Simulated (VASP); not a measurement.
# Sr (Im-3m) in VASP: notebook, part 2 of 2

VASP 6.6.1. The steps go on from the part before.

### 4 Single point, r2SCAN (strained)

File POSCAR:

```
Sr
1.0
   -2.4783257500      2.4783257500      2.4783257500
    2.4783257500     -2.4783257500      2.4783257500
    2.4783257500      2.4783257500     -2.4783257500
Sr
1
Direct
    0.0000000000      0.0000000000      0.0000000000
```

File INCAR.step1:

```
SYSTEM = Sr
ALGO     = Normal         ! electronic algorithm
EDIFF    = 1E-4           ! SCF threshold, eV
ENCUT    = 520            ! plane-wave cutoff, eV
GGA      = PE             ! functional
ISMEAR   = 0              ! smearing method
LASPH    = .True.         ! aspherical terms in the spheres
LCHARG   = .False.        ! write CHGCAR
LREAL    = .False.        ! projectors in reciprocal space
LWAVE    = .True.         ! write WAVECAR
NBANDS   = 11             ! bands
NELM     = 60             ! most SCF steps
PREC     = Accurate       ! precision mode
SIGMA    = 0.1            ! smearing width, eV
```

File INCAR.step2:

```
SYSTEM = Sr
ALGO     = Normal         ! electronic algorithm
EDIFF    = 1E-6           ! SCF threshold, eV
ENCUT    = 520            ! plane-wave cutoff, eV
ISIF     = 2              ! what is computed and relaxed
ISMEAR   = 0              ! smearing method
ISTART   = 1            
LASPH    = .True.         ! aspherical terms in the spheres
LCHARG   = .False.        ! write CHGCAR
LMIXTAU  = .True.       
LREAL    = .False.        ! projectors in reciprocal space
LWAVE    = .False.        ! write WAVECAR
METAGGA  = R2SCAN         ! meta-GGA
NBANDS   = 11             ! bands
NELM     = 60             ! most SCF steps
PREC     = Accurate       ! precision mode
SIGMA    = 0.1            ! smearing width, eV
```

File KPOINTS:

```
k-points
0
Gamma
  12 12 12
  0 0 0
```

Potentials or basis: VASP PAW PBE potentials, release 64 (Sr_sv).

Run with:

```bash
cat potpaw_PBE.64/Sr_sv/POTCAR > POTCAR
cp INCAR.step1 INCAR
mpirun -np 1 vasp_std > vasp.out
cp INCAR.step2 INCAR
mpirun -np 1 vasp_std > vasp.out
```

OUTCAR:

```text
SYSTEM = Sr
   EDIFF = 1E-6
   ENCUT = 520
   ISIF = 2
   ISMEAR = 0
   ISTART = 1
   LASPH = .True.
   LREAL = .False.
   METAGGA = R2SCAN
   NELM = 60
   PREC = Accurate

 ion  position               nearest neighbor table
   1  0.000  0.000  0.000-

  LATTYP: Found a body centered cubic cell.
 ALAT       =     4.9566515000

  Lattice vectors:

 A1 = (  -2.4783257500,   2.4783257500,   2.4783257500)
 A2 = (   2.4783257500,  -2.4783257500,   2.4783257500)
 A3 = (   2.4783257500,   2.4783257500,  -2.4783257500)

Analysis of symmetry for initial positions (statically):
=====================================================================
 Subroutine PRICEL returns:
 Original cell was already a primitive cell.

 Routine SETGRP: Setting up the symmetry group for a
 body centered cubic supercell.

 Subroutine GETGRP returns: Found 48 space group operations
 (whereof 48 operations were pure point group operations)
 out of a pool of 48 trial point group operations.

The static configuration has the point symmetry O_h .

Analysis of symmetry for dynamics (positions and initial velocities):
=====================================================================
 Subroutine PRICEL returns:
 Original cell was already a primitive cell.

 Routine SETGRP: Setting up the symmetry group for a
 body centered cubic supercell.

 Subroutine GETGRP returns: Found 48 space group operations
 (whereof 48 operations were pure point group operations)
 out of a pool of 48 trial point group operations.

The dynamic configuration has the point symmetry O_h .

 Subroutine INISYM returns: Found 48 space group operations
 (whereof 48 operations are pure point group operations),
 and found     1 'primitive' translations

----------------------------------------------------------------------------------------

                                     Primitive cell

  volume of cell :      60.8885

  direct lattice vectors                    reciprocal lattice vectors
    -2.478325750  2.478325750  2.478325750     0.000000000  0.201749104  0.201749104
     2.478325750 -2.478325750  2.478325750     0.201749104  0.000000000  0.201749104
     2.478325750  2.478325750 -2.478325750     0.201749104  0.201749104  0.000000000

  length of vectors
     4.292586117  4.292586117  4.292586117     0.285316319  0.285316319  0.285316319

  position of ions in fractional coordinates (direct lattice)
     0.000000000  0.000000000  0.000000000

  ion indices of the primitive-cell ions
   primitive index   ion index
                 1           1

----------------------------------------------------------------------------------------

 KPOINTS: k-points

Automatic generation of k-mesh.
 Grid dimensions read from file:
 generate k-points for:   12   12   12

 Generating k-lattice:

  Cartesian coordinates                     Fractional coordinates (reciprocal lattice)
     0.000000000  0.016812425  0.016812425     0.083333333  0.000000000  0.000000000
     0.016812425  0.000000000  0.016812425     0.000000000  0.083333333  0.000000000
     0.016812425  0.016812425  0.000000000     0.000000000  0.000000000  0.083333333

  Length of vectors
     0.023776360  0.023776360  0.023776360

  Shift w.r.t. Gamma in fractional coordinates (k-lattice)
     0.000000000  0.000000000  0.000000000

 Subroutine IBZKPT returns following result:
 ===========================================

 Found     72 irreducible k-points:

 Following reciprocal coordinates:
            Coordinates               Weight
  0.000000  0.000000  0.000000      1.000000
  0.083333  0.000000  0.000000     12.000000
  0.166667  0.000000  0.000000     12.000000
  0.250000  0.000000  0.000000     12.000000
  0.333333  0.000000  0.000000     12.000000
  0.416667  0.000000  0.000000     12.000000
[... 16 lines left out ...]
  0.333333  0.083333  0.083333     24.000000
  0.416667  0.083333  0.083333     12.000000
 [... further k-points ...]
   k-points           NKPTS =     72   k-points in BZ     NKDIM =     72   number of bands    NBANDS=     11
   number of dos      NEDOS =    301   number of ions     NIONS =      1
   total plane-waves  NPLWV =  32768
   dimension x,y,z NGX =    32 NGY =   32 NGZ =   32
   dimension x,y,z NGXF=    64 NGYF=   64 NGZF=   64
   ions per type =               1
   NGX,Y,Z   is equivalent  to a cutoff of  12.39, 12.39, 12.39 a.u.
   NGXF,Y,Z  is equivalent  to a cutoff of  24.79, 24.79, 24.79 a.u.
 SYSTEM =  Sr
   PREC   = accura    normal or accurate (medium, high low for compatibility)
   ISTART =      1    job   : 0-new  1-cont  2-samecut
   ICHARG =      0    charge: 1-file 2-atom 10-const
   ISPIN  =      1    spin polarized calculation?
   LNONCOLLINEAR =      F non collinear calculations
   LSORBIT =      F    spin-orbit coupling
   LASPH  =      T    aspherical Exc in radial PAW
   ENCUT  =  520.0 eV  38.22 Ry    6.18 a.u.   7.98  7.98  7.98*2*pi/ulx,y,z
   NELM   =     60;   NELMIN=  2; NELMDL=  0     # of ELM steps
   EDIFF  = 0.1E-05   stopping-criterion for ELM
   LREAL  =      F    real-space projection
   EDIFFG = 0.1E-04   stopping-criterion for IOM
   NSW    =      0    number of steps for IOM
   IBRION =     -1    ionic relax: 0-MD 1-quasi-New 2-CG
   NFREE  =      0    steps in history (QN), initial steepest desc. (CG)
   ISIF   =      2    stress and relaxation
   ISYM   =      2    0-nonsym 1-usesym 2-fastsym
   POTIM  = 0.5000    time-step for ionic-motion
   TEBEG  =    0.0;   TEEND  =   0.0 temperature during run
   PSTRESS=    0.0 pullay stress
   NELECT =      10.0000    total number of electrons
   NUPDOWN=      -1.0000    fix difference up-down
   EMIN   =  10.00;   EMAX   =-10.00  energy-range for DOS
   EFERMI =   0.00;   METHOD = LEGACY
   ISMEAR =     0;   SIGMA  =   0.10  broadening in eV -4-tet -1-fermi 0-gaus
   EFERMI_NEDOS =   21; number of points for ismear=-14 and -15
   IALGO  =     38    algorithm
   IMIX   =      4    mixing-type and parameters
     AMIX     =   0.40;   BMIX     =  1.00
     AMIX_MAG =   1.60;   BMIX_MAG =  1.00
  volume/ion in A,a.u.               =      60.89       410.90
  Fermi-wavevector in a.u.,A,eV,Ry     =   0.896526  1.694189 10.935815  0.803760
  Thomas-Fermi vector in A             =   2.018996
   LORBIT       =      0    0 simple, 1 ext, 2 COOP (PROOUT), +10 PAW based schemes
   METAGGA = R2SCAN    functional components
   LHFCALC =     F    Hartree Fock is set to
   AEXX    =    0.0000 exact exchange contribution
   IVDW    =     0    specifies the selected vdW correction
   LEPSILON=     F    determine dielectric tensor
   LRPA    =     F    only Hartree local field effects (RPA)
 non-spin polarized calculation
 Gauss-broadening in eV      SIGMA  =   0.10
  energy-cutoff  :      520.00
  volume of cell :       60.89
 maximum number of plane-waves:      1664
   NGX = 15   NGY = 15   NGZ = 15

 number of electron       9.9999999 magnetization

 Free energy of the ion-electron system (eV)
  ---------------------------------------------------
  ext. energy  EPLUGINS =         0.00000000
  ---------------------------------------------------
  free energy    TOTEN  =       -15.07799752 eV

  energy without entropy =      -15.06830100  energy(sigma->0) =      -15.07314926

 E-fermi :   1.3022     XC(G=0):  -7.4713

 val. band max:        1.2915914627   @ k =   0.3333   0.2500   0.0833
 cond. band min:       1.3034870438   @ k =   0.4167   0.0833   0.0833
 fundamental gap:      0.0118955810
 Fermi energy:         1.3022118004

 k-point     1 :       0.0000    0.0000    0.0000
  band No.  band energies     occupation
      1     -36.9663      2.00000
      2     -18.2362      2.00000
      3     -18.2362      2.00000
      4     -18.2362      2.00000
      5      -2.4017      2.00000
      6       3.8852      0.00000
      7       3.8852      0.00000
      8       3.8852      0.00000
      9       5.1387      0.00000
     10       5.1387      0.00000
     11       9.4780      0.00000

 k-point     2 :       0.0833    0.0000    0.0000
  band No.  band energies     occupation
      1     -36.9656      2.00000
      2     -18.2460      2.00000
      3     -18.2394      2.00000
      4     -18.2361      2.00000
      5      -2.2881      2.00000
      6       3.7793      0.00000
      7       3.8031      0.00000
      8       3.9912      0.00000
      9       4.9880      0.00000
     10       5.1310      0.00000
     11       9.5880      0.00000
[... 295 lines left out ...]
 k-point    24 :       0.4167    0.0833    0.0833
  band No.  band energies     occupation
      1     -36.9560      2.00000
      2     -18.3691      2.00000
      3     -18.2895      2.00000
      4     -18.2452      2.00000
      5       0.6139      2.00000
      6       1.3035      0.98561
      7       2.4909      0.00000
      8       5.0465      0.00000
      9       5.6184      0.00000
     10       6.4874      0.00000
     11       6.8623      0.00000

 [... further k-points ...]
[... 5 lines left out ...]
  --------------------------------------------------------------------------------------
  -------------------------------------------------------------------------------------
  Total       -0.3060365     -0.3060365     -0.3060365      0.0000000     -0.0000000     -0.0000000
  in kB       -8.0528313     -8.0528313     -8.0528313      0.0000000     -0.0000000     -0.0000000
  external PRESSURE =      -8.0528313 kB  Pullay stress =       0.0000000 kB

 VOLUME and BASIS-vectors are now :
 -----------------------------------------------------------------------------
  energy-cutoff  :      520.00
  volume of cell :       60.89
      direct lattice vectors                 reciprocal lattice vectors
    -2.478325750  2.478325750  2.478325750     0.000000000  0.201749104  0.201749104
     2.478325750 -2.478325750  2.478325750     0.201749104  0.000000000  0.201749104
     2.478325750  2.478325750 -2.478325750     0.201749104  0.201749104  0.000000000

 POSITION                                       TOTAL-FORCE (eV/Angst)
 -----------------------------------------------------------------------------------
      0.00000      0.00000      0.00000         0.000000      0.000000     -0.000000
 -----------------------------------------------------------------------------------
    total drift:                                0.000000      0.000000     -0.000000

  FREE ENERGIE OF THE ION-ELECTRON SYSTEM (eV)
  ---------------------------------------------------
  free  energy   TOTEN  =       -15.0779975231 eV

  energy  without entropy=      -15.0683010009  energy(sigma->0) =      -15.07314926
```

Wall time 61 s (1 thread of Intel Xeon Platinum 8488C (Sapphire Rapids), shared host); peak memory 0.2 GiB.

Results:

```yaml
Free_energy: -15.0780 eV
Pressure: -0.8 GPa
Band_gap_on_the_k_mesh: zero (bands 5 and 6 overlap by 0.36 eV)
```

Caveat: the cell differs from its parent crystal (strained); the PAW data sets were made with another functional, which shifts forces and pressure a little.

### 5 Single point, r2SCAN

This run uses another cell than the first one, of 60.89 Å³/atom.

POSCAR is that of step 4.

File INCAR.step1:

```
PREC = Accurate
ENCUT = 520
ISMEAR = -4
SIGMA = 0.1
LREAL = F
LASPH = T
NELM = 80
NBANDS = 11
GGA = PE
ALGO = Normal
EDIFF = 1E-4
LWAVE = T
LCHARG = F
```

File INCAR.step2:

```
PREC = Accurate
ENCUT = 520
EDIFF = 1E-7
ISMEAR = -4
SIGMA = 0.1
LREAL = F
LASPH = T
NELM = 80
ALGO = Normal
ISIF = 2
LWAVE = F
LCHARG = T
METAGGA = R2SCAN
LMIXTAU = T
LELF = T
LVHAR = T
NBANDS = 11
ISTART = 1
```

File KPOINTS:

```
Automatic mesh
0
Gamma
  12 12 12
```

Run with:

```bash
cat potpaw_PBE.64/Sr_sv/POTCAR > POTCAR
cp INCAR.step1 INCAR
mpirun -np 1 vasp_std > vasp.out
cp INCAR.step2 INCAR
mpirun -np 1 vasp_std > vasp.out
```

It took 67 s on 1 thread of Intel Xeon Platinum 8488C (Sapphire Rapids), shared host; peak memory 0.21 GiB.

Results (log left out):

```
Free energy            : -15.0673 eV
Pressure               : -0.9 GPa
Band gap on the k mesh : zero (bands 5 and 6 overlap by 0.36 eV)
```

Levels at points of the mesh, in eV from the Fermi level:
```
           k point  band 2  band 3  band 4  band 5  band 6  band 7  band 8  band 9
(0.00, 0.00, 0.00)  -19.55  -19.55  -19.55   -3.73    2.57    2.57    2.57    3.82
(0.50, 0.00, 0.00)  -19.69  -19.60  -19.55   -0.94   -0.04    1.41    3.64    4.28
(0.50, 0.50, 0.50)  -19.65  -19.65  -19.65   -0.01   -0.01    3.43    3.43    3.43
```

Caveat: the PAW data sets were made with another functional, which shifts forces and pressure a little; tetrahedron occupations give inexact forces and stress in metals.

### 6 Overview

```tsv
level	potentials or basis	cell	smearing	gap on the mesh (eV)	pressure (GPa)
LDA	VASP PAW LDA potentials, release 64 (Sr_sv)	a = 4.127 Å, angles 109.5°, 1 atom	gaussian 0.1 eV	none	-1.4
PBE	VASP PAW PBE potentials, release 64 (Sr_sv)	a = 4.374 Å, angles 109.5°, 1 atom	gaussian 0.1 eV	none	-1.5
r2SCAN	VASP PAW PBE potentials, release 64 (Sr_sv)	a = 4.293 Å, angles 109.5°, 1 atom	gaussian 0.1 eV	none	-0.8
r2SCAN	VASP PAW PBE potentials, release 64 (Sr_sv)	a = 4.293 Å, angles 109.5°, 1 atom	tetrahedron	none	-0.9
```

Alike in all rows: task single point; no spin polarisation; k mesh 12 × 12 × 12; cutoff (eV) 520.

Caveats: the PAW data sets were made with another functional, which shifts forces and pressure a little (at least some runs); tetrahedron occupations give inexact forces and stress in metals (at least some runs).

Absolute energies hang on the potentials; compare differences alone.

The gap in the log of VASP goes by the Fermi energy; the results here count the filled bands.